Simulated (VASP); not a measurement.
Ga2O3, 10 atoms in the cell. Symmetry: R-3c, No. 167, trigonal system. Conventional cell: a = 5.058 Å, b = 5.058 Å, c = 13.624 Å, α = 90.00°, β = 90.00°, γ = 120.00°. Within 2.6 Å of Ga (site symmetry 3) lie 6 O at 1.95 to 2.10 Å. O (site symmetry 2) has 4 Ga at 1.95 to 2.10 Å and 8 O at 2.66 to 2.88 Å within 2.9 Å. 

```yaml
Program: VASP 6.6.1
Task: single point
Functional: PBE
Potentials_or_basis: VASP PAW PBE potentials, release 64 (Ga_d, O)
Cutoff: 600 eV
k_mesh: 6 × 6 × 6
Occupations: gaussian, width 0.02 eV
Spin: no spin polarisation
Dipole_correction: no
Further_INCAR_settings: ALGO = Normal; EDIFF = 1e-06; NBANDS = 55
```

Potentials or basis: VASP PAW PBE potentials, release 64 (Ga_d, O).

Command:

```sh
$ cat potpaw_PBE.64/Ga_d/POTCAR potpaw_PBE.64/O/POTCAR > POTCAR
$ mpirun -np 1 vasp_std > vasp.out
```

Hardware: 1 thread of Oxide Virtual Turin-like Processor, on a shared host.

Problem. Estimate the wall time of this run.

Solution. It took 3.5 min on 1 thread of Oxide Virtual Turin-like Processor, with other jobs on the host, peak memory 0.37 GiB. Counts: scf iterations 14, k points 32.
